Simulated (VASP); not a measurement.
A run of VASP 6.6.1:

The input INCAR:

```
SYSTEM = AlSi40H33C3O8
PREC = Accurate
ENCUT = 520
EDIFF = 1E-6
ISMEAR = 0
SIGMA = 0.03
LREAL = Auto
LASPH = .TRUE.
NELM = 120
ALGO = Normal
ISIF = 2
LWAVE = .FALSE.
LCHARG = .FALSE.
GGA = PE
IVDW = 12
NBANDS = 176
GGA_COMPAT = .FALSE.
NELMDL = -8
```

The input KPOINTS:

```
regular mesh
0
G
  1 1 1
  0 0 0
```

The input POSCAR:

```
AlSi40H33C3O8
1.0
    7.6805940000      7.6805940000      0.0000000000
   -7.6805940000      7.6805940000      0.0000000000
    0.0000000000      0.0000000000     24.0699000000
Si H O Al C
40 33 8 1 3
Direct
   -0.2949385100      0.2949362800      0.3606308400
   -0.2065905900     -0.2962867000      0.3586167600
    0.0462432700     -0.0422377000      0.3601685400
    0.2951301600      0.2007823800      0.3615788000
   -0.0501362000     -0.4549197200      0.3581230900
    0.2033636700     -0.2019479900      0.3591395900
    0.4516192900      0.0409984900      0.3599561700
    0.5503631700     -0.5437946500      0.3609916900
   -0.1307524100      0.3777486900      0.3089976200
   -0.1202303100     -0.1278476600      0.3111149100
    0.1309499000      0.1209207900      0.3088162700
    0.3795500000      0.3713088400      0.3137655600
    0.1210919800     -0.3712778900      0.3112611900
    0.3692854800     -0.1213660200      0.3081178300
    0.6201360700      0.1277692100      0.3119128900
    0.6291790800     -0.3798278600      0.3083317400
    0.0006183200      0.2499819500      0.2568079300
   -0.0000305000     -0.2499657000      0.2507972100
    0.2495253400      0.0002206100      0.2485062000
    0.4991248300      0.2504676900      0.2520416700
    0.2509227900     -0.5010782800      0.2585951400
    0.4997538100     -0.2503113400      0.2563338100
    0.7498190500      0.0005046200      0.2577856000
    0.7502428800     -0.5003668100      0.2488008300
   -0.1251291500      0.1249630600      0.1993592100
   -0.1243545600     -0.3745117000      0.1951766400
    0.1242886000     -0.1257269600      0.1950437000
    0.3759858500      0.1262282100      0.1954094400
    0.1256629000     -0.6245140400      0.1995185600
    0.3743263500     -0.3759549800      0.1994005000
    0.6254155200     -0.1245587900      0.1993073800
    0.6236837400     -0.6261758100      0.1955001800
   -0.2500000000      0.2500000000      0.1416250000
   -0.2500000000     -0.2500000000      0.1416250000
    0.0000000000      0.0000000000      0.1416250000
    0.2500000000      0.2500000000      0.1416250000
    0.0000000000     -0.5000000000      0.1416250000
    0.2500000000     -0.2500000000      0.1416250000
    0.5000000000      0.0000000000      0.1416250000
    0.5000000000     -0.5000000000      0.1416250000
   -0.1733720000      0.3266280000      0.1038640000
   -0.3266280000      0.1733720000      0.1038640000
   -0.1733720000     -0.1733720000      0.1038640000
   -0.3266280000     -0.3266280000      0.1038640000
    0.0766280000      0.0766280000      0.1038640000
   -0.0766280000     -0.0766280000      0.1038640000
    0.3266280000      0.3266280000      0.1038640000
    0.1733720000      0.1733720000      0.1038640000
    0.0766280000     -0.4233720000      0.1038640000
   -0.0766280000     -0.5766280000      0.1038640000
    0.3266280000     -0.1733720000      0.1038640000
    0.1733720000     -0.3266280000      0.1038640000
    0.5766280000      0.0766280000      0.1038640000
    0.4233720000     -0.0766280000      0.1038640000
    0.5766280000     -0.4233720000      0.1038640000
    0.4233720000     -0.5766280000      0.1038640000
   -0.2296694600      0.3183617200      0.4427178400
   -0.1949232700     -0.2351309100      0.4470371200
    0.0611675200      0.0497018100      0.4422461100
    0.2495442800      0.3024732300      0.4421343600
   -0.0284546100     -0.4410456500      0.4474220900
    0.3641676000     -0.2038048300      0.4426933600
    0.5045870200      0.0423492100      0.4493832900
    0.5578060800     -0.4348336300      0.4395109900
    0.0512357100     -0.2059561600      0.5212879600
   -0.0092610200     -0.2522744600      0.4691427200
   -0.0233388700     -0.3434962300      0.5254488200
    0.3250915000     -0.5176909900      0.4779843600
    0.1745077500     -0.5711859900      0.4882111000
    0.2247157600     -0.5221679600      0.4219687700
    0.3527591300     -0.3127692400      0.5659042800
    0.3541632700     -0.1614429200      0.5399308700
    0.4659360500     -0.2668294500      0.5174194600
   -0.2599652900      0.2596011000      0.4260675200
   -0.2463019100     -0.2758508600      0.4251480700
    0.0073865400     -0.0046035600      0.4249017200
    0.2553632800      0.2177129900      0.4282606400
   -0.0311084700     -0.4908779200      0.4244301400
    0.2464383200     -0.2345343800      0.4245724800
    0.4745662100     -0.0148231500      0.4238394600
    0.5303805200     -0.5050803600      0.4273801400
    0.1783552100     -0.3361576500      0.4798848900
    0.0348220700     -0.2804618100      0.5010421500
    0.2314583900     -0.5045751900      0.4657513100
    0.3692015200     -0.2575759200      0.5288705500
```

Potentials or basis: VASP PAW PBE potentials, release 64 (Si, H, O, Al, C).

Command:

```bash
$ cat potpaw_PBE.64/Si/POTCAR potpaw_PBE.64/H/POTCAR potpaw_PBE.64/O/POTCAR potpaw_PBE.64/Al/POTCAR potpaw_PBE.64/C/POTCAR > POTCAR
$ mpirun -np 1 vasp_gam > vasp.out
```

Hardware: 1 thread of Intel Xeon 8481C, on a shared host.

Problem. How long does it take, and how much memory?

Solution. Wall time 28 min on 1 thread of Intel Xeon 8481C, on a shared host, peak memory 2.2 GiB. Counts: scf iterations 37, k points 1.
